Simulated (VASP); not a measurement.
# SiO2 (P4_12_12) in VASP: further runs

The runs below take SiO2 through single point, with PBE.

Everything below comes from runs of VASP 6.6.1. Logs are shortened: lines on timing, memory, paths and dates and some standing lists are left out, and cuts for length are marked.

## (1) The cell of the first run

The structure is tetragonal, space group P4_12_12 (No. 92). Conventional cell: a = 4.957 Å, b = 4.957 Å, c = 6.890 Å, α = 90.00°, β = 90.00°, γ = 90.00°. Si (site symmetry 2) has 4 O at 1.60 to 1.62 Å within 2.1 Å. O (site symmetry 1) has 2 Si at 1.60 to 1.62 Å within 2.1 Å.

## (2) Single point, PBE

INCAR

```
PREC = Accurate
ENCUT = 600
EDIFF = 1E-6
ISMEAR = 0
SIGMA = 0.1
LREAL = False
LASPH = True
NELM = 120
ALGO = Normal
ISIF = 2
LWAVE = False
LCHARG = False
GGA = PE
NBANDS = 44
GGA_COMPAT = False
```

KPOINTS

```
regular mesh
0
Gamma
  4 4 4
```

POSCAR

```
SiO2
1.0
    4.9570000000      0.0000000000      0.0000000000
    0.0000000000      4.9570000000      0.0000000000
    0.0000000000      0.0000000000      6.8903000000
Si O
4 8
Direct
    0.3047000000      0.3047000000      0.0000000000
    0.1953000000      0.8047000000      0.2500000000
    0.6953000000      0.6953000000      0.5000000000
    0.8047000000      0.1953000000      0.7500000000
    0.2381000000      0.1109000000      0.1826000000
    0.3891000000      0.7381000000      0.4326000000
    0.7619000000      0.8891000000      0.6826000000
    0.6109000000      0.2619000000      0.9326000000
    0.7381000000      0.3891000000      0.5674000000
    0.8891000000      0.7619000000      0.3174000000
    0.2619000000      0.6109000000      0.0674000000
    0.1109000000      0.2381000000      0.8174000000
```

Potentials or basis: VASP PAW PBE potentials, release 64 (Si, O).

Started as:

```console
> cat potpaw_PBE.64/Si/POTCAR potpaw_PBE.64/O/POTCAR > POTCAR
> mpirun -np 1 vasp_std > vasp.out
```

OUTCAR:

```text
PREC = Accurate
   ENCUT = 600
   EDIFF = 1E-6
   ISMEAR = 0
   LREAL = False
   LASPH = True
   NELM = 120
   ISIF = 2
   GGA = PE

 ion  position               nearest neighbor table
   1  0.305  0.305  0.000-   8 1.60  11 1.60   5 1.62  12 1.62   2 3.07   4 3.07   2 3.07   4 3.07

   2  0.195  0.805  0.250-   5 1.60  10 1.60   6 1.62  11 1.62   1 3.07   3 3.07   1 3.07   3 3.07

   3  0.695  0.695  0.500-   6 1.60   9 1.60   7 1.62  10 1.62   2 3.07   4 3.07   4 3.07   2 3.07

   4  0.805  0.195  0.750-   7 1.60  12 1.60   9 1.62   8 1.62   1 3.07   3 3.07   3 3.07   1 3.07

   5  0.238  0.111  0.183-   2 1.60   1 1.62
   6  0.389  0.738  0.433-   3 1.60   2 1.62
   7  0.762  0.889  0.683-   4 1.60   3 1.62
   8  0.611  0.262  0.933-   1 1.60   4 1.62
   9  0.738  0.389  0.567-   3 1.60   4 1.62
  10  0.889  0.762  0.317-   2 1.60   3 1.62
  11  0.262  0.611  0.067-   1 1.60   2 1.62
  12  0.111  0.238  0.817-   4 1.60   1 1.62

  LATTYP: Found a simple tetragonal cell.
 ALAT       =     4.9570000000
 C/A-ratio  =     1.3900141214

  Lattice vectors:

 A1 = (   4.9570000000,   0.0000000000,   0.0000000000)
 A2 = (   0.0000000000,   4.9570000000,   0.0000000000)
 A3 = (   0.0000000000,   0.0000000000,   6.8903000000)

Analysis of symmetry for initial positions (statically):
=====================================================================
 Subroutine PRICEL returns:
 Original cell was already a primitive cell.

 Routine SETGRP: Setting up the symmetry group for a
 simple tetragonal supercell.

 Subroutine GETGRP returns: Found  8 space group operations
 (whereof  2 operations were pure point group operations)
 out of a pool of 16 trial point group operations.

The static configuration has the point symmetry C_2 .
 The point group associated with its full space group is D_4 .

Analysis of symmetry for dynamics (positions and initial velocities):
=====================================================================
 Subroutine PRICEL returns:
 Original cell was already a primitive cell.

 Routine SETGRP: Setting up the symmetry group for a
 simple tetragonal supercell.

 Subroutine GETGRP returns: Found  8 space group operations
 (whereof  2 operations were pure point group operations)
[... 123 lines left out ...]
   ISYM   =      2    0-nonsym 1-usesym 2-fastsym
   POTIM  = 0.5000    time-step for ionic-motion
   TEBEG  =    0.0;   TEEND  =   0.0 temperature during run
   PSTRESS=    0.0 pullay stress
   NELECT =      64.0000    total number of electrons
   NUPDOWN=      -1.0000    fix difference up-down
   EMIN   =  10.00;   EMAX   =-10.00  energy-range for DOS
   EFERMI =   0.00;   METHOD = LEGACY
   ISMEAR =     0;   SIGMA  =   0.10  broadening in eV -4-tet -1-fermi 0-gaus
   EFERMI_NEDOS =   21; number of points for ismear=-14 and -15
   IALGO  =     38    algorithm
   IMIX   =      4    mixing-type and parameters
     AMIX     =   0.40;   BMIX     =  1.00
     AMIX_MAG =   1.60;   BMIX_MAG =  1.00
  volume/ion in A,a.u.               =      14.11        95.21
  Fermi-wavevector in a.u.,A,eV,Ry     =   1.183703  2.236875 19.063848  1.401153
  Thomas-Fermi vector in A             =   2.319932
   LORBIT       =      0    0 simple, 1 ext, 2 COOP (PROOUT), +10 PAW based schemes
   GGA     = PE    functional components
   LHFCALC =     F    Hartree Fock is set to
   AEXX    =    0.0000 exact exchange contribution
   IVDW    =     0    specifies the selected vdW correction
   LEPSILON=     F    determine dielectric tensor
   LRPA    =     F    only Hartree local field effects (RPA)
 non-spin polarized calculation
 Gauss-broadening in eV      SIGMA  =   0.10
  energy-cutoff  :      600.00
  volume of cell :      169.31
 maximum number of plane-waves:      5684
 NGX is ok and might be reduce to    40

 number of electron      63.9999992 magnetization

 Free energy of the ion-electron system (eV)
  ---------------------------------------------------
  ext. energy  EPLUGINS =         0.00000000
  ---------------------------------------------------
  free energy    TOTEN  =       -94.81804682 eV

  energy without entropy =      -94.81804682  energy(sigma->0) =      -94.81804682

 E-fermi :   0.7542     XC(G=0):  -8.5030

 val. band max:        0.2355082001   @ k =   0.0000   0.0000   0.0000
 cond. band min:       6.0063462746   @ k =   0.0000   0.0000   0.0000
 fundamental gap:      5.7708380746
 Fermi energy:         0.7542307326

 k-point     1 :       0.0000    0.0000    0.0000
  band No.  band energies     occupation
      1     -19.2692      2.00000
      2     -18.3543      2.00000
      3     -18.3543      2.00000
      4     -17.1803      2.00000
      5     -17.1325      2.00000
      6     -17.1324      2.00000
[... 835 lines left out ...]
     43      10.6320      0.00000
     44      10.6320      0.00000

------------------------ aborting loop because EDIFF is reached ----------------------------------------

  FORCE on cell =-STRESS in cart. coord.  units (eV):
  Direction    XX          YY          ZZ          XY          YZ          ZX
  --------------------------------------------------------------------------------------
  -------------------------------------------------------------------------------------
  Total        6.8748388      6.8748388      5.0093105      0.0000000      0.0000000      0.0000000
  in kB       65.0574648     65.0574648     47.4037351      0.0000000      0.0000000      0.0000000
  external PRESSURE =      59.1728882 kB  Pullay stress =       0.0000000 kB

 VOLUME and BASIS-vectors are now :
 -----------------------------------------------------------------------------
  energy-cutoff  :      600.00
  volume of cell :      169.31
      direct lattice vectors                 reciprocal lattice vectors
     4.957000000  0.000000000  0.000000000     0.201734920  0.000000000  0.000000000
     0.000000000  4.957000000  0.000000000     0.000000000  0.201734920  0.000000000
     0.000000000  0.000000000  6.890300000     0.000000000  0.000000000  0.145131562

 POSITION                                       TOTAL-FORCE (eV/Angst)
 -----------------------------------------------------------------------------------
      1.51040      1.51040      0.00000        -0.315298     -0.315298     -0.000000
      0.96810      3.98890      1.72257         0.315298     -0.315298     -0.000000
      3.44660      3.44660      3.44515         0.315298      0.315298     -0.000000
      3.98890      0.96810      5.16772        -0.315298      0.315298     -0.000000
      1.18026      0.54973      1.25817         0.008641      0.491070      0.071928
      1.92877      3.65876      2.98074        -0.491070      0.008641      0.071928
      3.77674      4.40727      4.70332        -0.008641     -0.491070      0.071928
      3.02823      1.29824      6.42589         0.491070     -0.008641      0.071928
      3.65876      1.92877      3.90956         0.008641     -0.491070     -0.071928
      4.40727      3.77674      2.18698        -0.491070     -0.008641     -0.071928
      1.29824      3.02823      0.46441        -0.008641      0.491070     -0.071928
      0.54973      1.18026      5.63213         0.491070      0.008641     -0.071928
 -----------------------------------------------------------------------------------
    total drift:                               -0.000000      0.000000     -0.000000

  FREE ENERGIE OF THE ION-ELECTRON SYSTEM (eV)
  ---------------------------------------------------
  free  energy   TOTEN  =       -94.8180468239 eV

  energy  without entropy=      -94.8180468239  energy(sigma->0) =      -94.81804682
```

Wall time 3.2 min (1 thread of Oxide Virtual Turin-like, shared host); peak memory 0.3 GiB.

What came out:

```yaml
Free_energy: -94.8180 eV
Pressure: 5.9 GPa
Largest_force: 0.496 eV/Å
Band_gap_on_the_k_mesh: 5.77 eV
```

Forces on the atoms (eV/Å):
```
Si  -0.315 -0.315  0.000
Si   0.315 -0.315  0.000
Si   0.315  0.315  0.000
Si  -0.315  0.315  0.000
O    0.009  0.491  0.072
O   -0.491  0.009  0.072
O   -0.009 -0.491  0.072
O    0.491 -0.009  0.072
O    0.009 -0.491 -0.072
O   -0.491 -0.009 -0.072
O   -0.009  0.491 -0.072
O    0.491  0.009 -0.072
```

Caveat: the cell stands under pressure. Expect the measured gap to be larger: semilocal functionals such as PBE lack the derivative discontinuity.

## (3) Single point, PBE

This run uses another cell than the first one, of 15.29 Å³/atom.

INCAR

```
SYSTEM = SiO2
ALGO     = Normal         ! electronic algorithm
EDIFF    = 1E-6           ! SCF threshold, eV
ENCUT    = 600            ! plane-wave cutoff, eV
GGA      = PE             ! functional
GGA_COMPAT= .False.      
ISIF     = 2              ! what is computed and relaxed
ISMEAR   = 0              ! smearing method
LASPH    = .True.         ! aspherical terms in the spheres
LCHARG   = .True.         ! write CHGCAR
LELF     = .True.         ! ELF
LREAL    = .False.        ! projectors in reciprocal space
LVHAR    = .True.       
LWAVE    = .False.        ! write WAVECAR
NBANDS   = 44             ! bands
NELM     = 120            ! most SCF steps
PREC     = Accurate       ! precision mode
SIGMA    = 0.02           ! smearing width, eV
```

KPOINTS

```
k-points
0
Gamma
  6 6 4
  0 0 0
```

POSCAR

```
SiO2
1.0
    5.0831569245      0.0000000000      0.0000000000
    0.0000000000      5.0831569245      0.0000000000
    0.0000000000      0.0000000000      7.1004304203
Si O
4 8
Direct
    0.2939074533      0.2939074533      0.0000000000
    0.2060925467      0.7939074533      0.2500000000
    0.7060925467      0.7060925467      0.5000000000
    0.7939074533      0.2060925467      0.7500000000
    0.2411865623      0.0935396081      0.1742368172
    0.4064603919      0.7411865623      0.4242368172
    0.7588134377      0.9064603919      0.6742368172
    0.5935396081      0.2588134377      0.9242368172
    0.7411865623      0.4064603919      0.5757631828
    0.9064603919      0.7588134377      0.3257631828
    0.2588134377      0.5935396081      0.0757631828
    0.0935396081      0.2411865623      0.8257631828
```

Potentials or basis: VASP PAW PBE potentials, release 64 (Si, O).

Started as:

```console
> cat potpaw_PBE.64/Si/POTCAR potpaw_PBE.64/O/POTCAR > POTCAR
> mpirun -np 1 vasp_std > vasp.out
```

OUTCAR:

```text
SYSTEM = SiO2
   EDIFF = 1E-6
   ENCUT = 600
   GGA = PE
   ISIF = 2
   ISMEAR = 0
   LASPH = .True.
   LREAL = .False.
   NELM = 120
   PREC = Accurate

 ion  position               nearest neighbor table
   1  0.294  0.294  0.000-   5 1.62  12 1.62  11 1.63   8 1.63   2 3.13   4 3.13   2 3.13   4 3.13

   2  0.206  0.794  0.250-   6 1.62  11 1.62  10 1.63   5 1.63   1 3.13   3 3.13   1 3.13   3 3.13

   3  0.706  0.706  0.500-   7 1.62  10 1.62   9 1.63   6 1.63   2 3.13   4 3.13   4 3.13   2 3.13

   4  0.794  0.206  0.750-   8 1.62   9 1.62   7 1.63  12 1.63   1 3.13   3 3.13   3 3.13   1 3.13

   5  0.241  0.094  0.174-   1 1.62   2 1.63
   6  0.406  0.741  0.424-   2 1.62   3 1.63
   7  0.759  0.906  0.674-   3 1.62   4 1.63
   8  0.594  0.259  0.924-   4 1.62   1 1.63
   9  0.741  0.406  0.576-   4 1.62   3 1.63
  10  0.906  0.759  0.326-   3 1.62   2 1.63
  11  0.259  0.594  0.076-   2 1.62   1 1.63
  12  0.094  0.241  0.826-   1 1.62   4 1.63

  LATTYP: Found a simple tetragonal cell.
 ALAT       =     5.0831569245
 C/A-ratio  =     1.3968544599

[... 1335 lines left out ...]
     43      11.0147      0.00000
     44      11.0166      0.00000

 [... further k-points ...]

------------------------ aborting loop because EDIFF is reached ----------------------------------------

  FORCE on cell =-STRESS in cart. coord.  units (eV):
  Direction    XX          YY          ZZ          XY          YZ          ZX
  --------------------------------------------------------------------------------------
  -------------------------------------------------------------------------------------
  Total       -0.1315925     -0.1315925     -0.1753137      0.0000000      0.0000000      0.0000000
  in kB       -1.1491848     -1.1491848     -1.5309980      0.0000000      0.0000000      0.0000000
  external PRESSURE =      -1.2764558 kB  Pullay stress =       0.0000000 kB

 VOLUME and BASIS-vectors are now :
 -----------------------------------------------------------------------------
  energy-cutoff  :      600.00
  volume of cell :      183.46
      direct lattice vectors                 reciprocal lattice vectors
     5.083156924  0.000000000  0.000000000     0.196728139  0.000000000  0.000000000
     0.000000000  5.083156924  0.000000000     0.000000000  0.196728139  0.000000000
     0.000000000  0.000000000  7.100430420     0.000000000  0.000000000  0.140836533

 POSITION                                       TOTAL-FORCE (eV/Angst)
 -----------------------------------------------------------------------------------
      1.49398      1.49398      0.00000         0.015767      0.015767      0.000000
      1.04760      4.03556      1.77511        -0.015767      0.015767      0.000000
      3.58918      3.58918      3.55022        -0.015767     -0.015767      0.000000
      4.03556      1.04760      5.32532         0.015767     -0.015767      0.000000
      1.22599      0.47548      1.23716         0.000367     -0.005447     -0.006949
      2.06610      3.76757      3.01226         0.005447      0.000367     -0.006949
      3.85717      4.60768      4.78737        -0.000367      0.005447     -0.006949
      3.01705      1.31559      6.56248        -0.005447     -0.000367     -0.006949
      3.76757      2.06610      4.08817         0.000367      0.005447      0.006949
      4.60768      3.85717      2.31306         0.005447     -0.000367      0.006949
      1.31559      3.01705      0.53795        -0.000367     -0.005447      0.006949
      0.47548      1.22599      5.86327        -0.005447      0.000367      0.006949
 -----------------------------------------------------------------------------------
    total drift:                               -0.000000      0.000000      0.000000

  FREE ENERGIE OF THE ION-ELECTRON SYSTEM (eV)
  ---------------------------------------------------
  free  energy   TOTEN  =       -94.9829351636 eV

  energy  without entropy=      -94.9829351636  energy(sigma->0) =      -94.98293516
```

It took 7.1 min on 1 thread of Oxide Virtual Turin-like, shared host; peak memory 0.38 GiB.

What came out:

```yaml
Free_energy: -94.9829 eV
Pressure: -0.1 GPa
Largest_force: 0.022 eV/Å
Band_gap_on_the_k_mesh: 5.51 eV
```

Forces in eV/Å, atoms in the order of the input:
```
Si   0.016  0.016  0.000
Si  -0.016  0.016  0.000
Si  -0.016 -0.016  0.000
Si   0.016 -0.016  0.000
O    0.000 -0.005 -0.007
O    0.005  0.000 -0.007
O    0.000  0.005 -0.007
O   -0.005  0.000 -0.007
O    0.000  0.005  0.007
O    0.005  0.000  0.007
O    0.000 -0.005  0.007
O   -0.005  0.000  0.007
```

Levels at points of the mesh, in eV from the valence-band top:
| k point | band 29 | band 30 | band 31 | band 32 | band 33 | band 34 | band 35 | band 36 |
| --- | --- | --- | --- | --- | --- | --- | --- | --- |
| (0.00, 0.00, 0.00) | -0.66 | -0.25 | -0.25 | 0.00 | 5.51 | 8.67 | 8.67 | 8.87 |
| (0.50, 0.00, 0.00) | -0.63 | -0.63 | -0.45 | -0.45 | 7.48 | 7.48 | 9.12 | 9.12 |
| (0.50, 0.50, 0.00) | -0.59 | -0.59 | -0.55 | -0.55 | 8.50 | 8.50 | 8.58 | 8.58 |
| (0.00, 0.00, 0.50) | -0.49 | -0.49 | -0.39 | -0.39 | 6.71 | 6.71 | 9.32 | 9.32 |
| (0.50, 0.00, 0.50) | -0.92 | -0.92 | -0.16 | -0.16 | 7.71 | 7.71 | 8.71 | 8.71 |
| (0.50, 0.50, 0.50) | -0.64 | -0.64 | -0.64 | -0.64 | 9.02 | 9.02 | 9.02 | 9.02 |

(Continued in part 2 of 2.)
